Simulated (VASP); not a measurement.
## From VASP inputs to the unnamed code: KTaO3 (distorted cubic perovskite)

INCAR

```
NBANDS = 27
PREC = Accurate
ISMEAR = -1
NSW = 0
LWAVE = .FALSE.
EDIFF = 1E-7
LREAL = .FALSE.
LCHARG = .FALSE.
LASPH = .TRUE.
ENCUT = 520
NELM = 120
SIGMA = 0.02
IBRION = -1
GGA = PE
ISIF = 2
```

KPOINTS

```
KPOINTS created by Atomic Simulation Environment
0
Gamma
6 6 6
0 0 0
```

POSCAR

```
K  Ta O
 1.0000000000000000
     3.9672999999999998   -0.0420000000000000   -0.0112000000000000
    -0.0420000000000000    4.0507000000000000    0.0448000000000000
    -0.0112000000000000    0.0448000000000000    4.0332999999999997
 K   Ta  O
   1   1   3
Cartesian
  0.0403974300000000  0.1836476300000000  0.0559558200000000
  1.8814117100000001  2.1140353999999997  1.9442834400000000
  1.9587650299999997  2.2815542199999999  0.2505433200000000
  1.8323170300000000  0.0388654900000000  2.2199489199999998
  3.7021514399999997  2.2530995499999995  1.8654772099999997
```

VASP ran with the recommended PBE PAW datasets (38 valence electrons in the cell).

Question: Write an unnamed-code input for this cell and level of theory.

Answer: 

```yaml
crystal:
  lattice:
    - [3.9673, -0.042, -0.0112]
    - [-0.042, 4.0507, 0.0448]
    - [-0.0112, 0.0448, 4.0333]
  atoms:
    - { symbol: K, position: [0.0107, 0.0453, 0.0134] }
    - { symbol: Ta, position: [0.4811, 0.5216, 0.4776] }
    - { symbol: O, position: [0.4999, 0.5678, 0.0572] }
    - { symbol: O, position: [0.4635, 0.0083, 0.5516] }
    - { symbol: O, position: [0.9404, 0.5609, 0.4589] }
kpoints:
  mp_grid: { grid: [6, 6, 6] }
hamiltonian:
  xc: pbe
scf:
  occupations: { method: fermi_dirac, width: 0.02 }
  n_extra_bands: 5
output:
  forces: true
  stress: true
  eigenvalues: true
```

Other inputs would serve too.

```csv
,VASP,unnamed code
gap between bands v and c on the k mesh,2.80 eV,2.84 eV
least direct gap on the k mesh,3.45 eV,3.48 eV
pressure,17.2 GPa,16.0 GPa
largest force,7.09 eV/Å,6.66 eV/Å
```

Each program uses its own PAW datasets. VASP's cell holds 38 valence electrons and the unnamed code's 40. The unnamed code's stress includes a Pulay correction; VASP's doesn't.

VASP's potentials hold 38 valence electrons a cell and the unnamed code's 40, so a difference between the two programs can come from the potentials and not from the codes.

The PBE single point behind this (5 atoms in its input) took 73 s (wall time) on one MPI rank of Intel Xeon 6975P-C. Launch command: `mpirun -np 1 vasp_std`. The host was shared with other jobs.
